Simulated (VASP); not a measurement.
**Al5Co3Ni2: single point with PBE**

The system is Al5Co3Ni2.

```
CELL_PARAMETERS angstrom
2.84559 0.00000 0.00000
0.00000 2.84559 0.00000
0.00000 0.00000 14.58298
ATOMIC_POSITIONS crystal
Al 0.50000 0.50000 0.00000
Al 0.50000 0.50000 0.20402
Al 0.50000 0.50000 0.40145
Al 0.50000 0.50000 0.59855
Al 0.50000 0.50000 0.79598
Co 0.00000 0.00000 0.30307
Co 0.00000 0.00000 0.69693
Co 0.00000 0.00000 0.50000
Ni 0.00000 0.00000 0.89703
Ni 0.00000 0.00000 0.10297
```

```yaml
Program: VASP 6.6.1
Task: single point
Functional: PBE
Potentials_or_basis: VASP PAW PBE potentials, release 64 (Al, Co, Ni)
Cutoff: 520 eV
k_mesh: 8 × 8 × 2
Occupations: gaussian, width 0.2 eV
Spin: no spin polarisation
```

| Item | Value |
| --- | --- |
| Pressure | 0.2 GPa |
| Largest force | 0.013 eV/Å |
| Band gap on the k mesh | zero (bands 31 and 32 overlap by 1.10 eV) |

Forces in eV/Å, atoms in the order of the input:
```
Al   0.000  0.000  0.000
Al   0.000  0.000  0.007
Al   0.000  0.000 -0.013
Al   0.000  0.000  0.013
Al   0.000  0.000 -0.007
Co   0.000  0.000  0.007
Co   0.000  0.000 -0.007
Co   0.000  0.000  0.000
Ni   0.000  0.000  0.002
Ni   0.000  0.000 -0.002
```

Levels at points of the mesh, in eV from the Fermi level:
```csv
k point,band 27,band 28,band 29,band 30,band 31,band 32,band 33,band 34,band 35,band 36
"(0.00, 0.00, 0.00)",-0.89,-0.75,-0.71,-0.68,-0.48,0.19,1.84,1.84,5.25,6.08
"(0.50, 0.00, 0.00)",-1.46,-1.27,-1.02,-0.77,-0.75,-0.57,-0.04,0.14,0.24,2.21
"(0.50, 0.50, 0.00)",-0.43,-0.43,-0.17,-0.15,-0.14,1.60,1.60,1.67,1.67,1.83
"(0.00, 0.00, 0.50)",-0.90,-0.75,-0.71,-0.68,-0.47,0.53,0.57,3.63,4.01,6.31
"(0.50, 0.00, 0.50)",-1.46,-1.29,-1.00,-0.78,-0.77,-0.56,-0.06,0.16,0.23,1.93
"(0.50, 0.50, 0.50)",-0.17,-0.15,-0.14,0.53,0.53,0.58,0.58,1.83,2.17,2.22
```

Wall time 6.3 min on 1 thread of AMD EPYC 7R13, with other jobs on the host, peak memory 0.29 GiB.

Caveat: the run has no spin polarisation. Spin polarisation is off, so any magnetic state and its effect on volume and gap are missing.
